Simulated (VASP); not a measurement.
**YP: single point with LDA**

YP:

```xyz
2
Lattice="0.0000 3.1449 3.1449 3.1449 0.0000 3.1449 3.1449 3.1449 0.0000" Properties=species:S:1:pos:R:3 pbc="T T T"
Y     0.0000    0.0000    0.0000
P     1.5724    1.5724    1.5724
```

| Item | Value |
| --- | --- |
| Program | VASP 6.6.1 |
| Task | single point |
| Functional | LDA |
| Potentials or basis | VASP PAW LDA potentials, release 64 (Y_sv, P) |
| Cutoff | 500 eV |
| k mesh | 4 × 4 × 4 |
| Occupations | gaussian, width 0.01 eV |
| Spin | no spin polarisation |

| Item | Value |
| --- | --- |
| Pressure | -3.1 GPa |
| Band gap on the k mesh | 1.50 eV |

Levels at points of the mesh, in eV from the valence-band top:
| k point | band 4 | band 5 | band 6 | band 7 | band 8 | band 9 | band 10 | band 11 | band 12 | band 13 |
| --- | --- | --- | --- | --- | --- | --- | --- | --- | --- | --- |
| (0.00, 0.00, 0.00) | -21.50 | -8.55 | -0.84 | -0.84 | -0.84 | 2.77 | 3.26 | 3.26 | 6.84 | 6.84 |
| (0.50, 0.00, 0.00) | -21.51 | -7.90 | -1.73 | -0.53 | -0.53 | 3.43 | 3.67 | 3.67 | 5.14 | 5.14 |
| (0.50, 0.50, 0.00) | -21.53 | -7.68 | -2.07 | 0.00 | 0.00 | 1.50 | 3.33 | 4.38 | 4.43 | 4.43 |

Wall time 8.8 s on 1 thread of AMD EPYC 7R43 64-Core Processor (Zen 3), on a shared host, peak memory 0.13 GiB.

Caveat: the k points lie up to 0.43 Å⁻¹ apart. A k mesh can miss the band edges.
